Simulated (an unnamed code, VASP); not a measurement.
NaTe2: VASP beside the unnamed code

```
Na Te
1.0
     4.49677    0.00000    0.00000
     0.00000    4.49677    0.00000
     0.00000    0.00000    4.98947
Na Te
1 2
Direct
  0.00000 0.00000 0.50000
  0.50000 0.00000 0.00000
  0.00000 0.50000 0.00000
```

Alike in both runs: functional PBE; k mesh 10 × 10 × 10; occupations gaussian, width 0.1 eV; no spin polarisation.

The unnamed code relaxed the structure, and its values are those at the end. VASP's run is a single point on that final structure, the one shown.

|  | VASP | unnamed code |
| --- | --- | --- |
| version | VASP 6.6.1 | unnamed code |
| potentials or method | VASP PAW PBE potentials, release 64 (Na_pv, Te) | scalar-relativistic, plane waves, PAW |
| plane-wave cutoff (eV) | 520 | 420 |
| valence electrons in the cell | 19 | 41 |

|  | VASP | unnamed code | unnamed code less VASP |
| --- | --- | --- | --- |
| gap on the k mesh at the Fermi level (eV) | none | none | - |
| pressure (GPa) | 0.0 | 0.0 | +0.01 |

A gap of «none» marks a metal or a gap that the smearing closes. VASP's potentials hold 19 valence electrons a cell and the unnamed code's 41, so a difference there can come from the potentials and not from the codes.

Neither program's run includes spin-orbit coupling.

Cost of the runs:

- unnamed code: 56 s of wall time on 1 thread of an Arm Neoverse V2, started by `dft run input.yaml --threads 1 --pin off --max-ram 2560MiB --backend cpu --events-out ev --progress --plain --runs-dir out`.

Each run was timed once on a shared host, so it is rough. The unnamed code's time covers its whole relaxation, of 4 steps. The unnamed code was a development build.
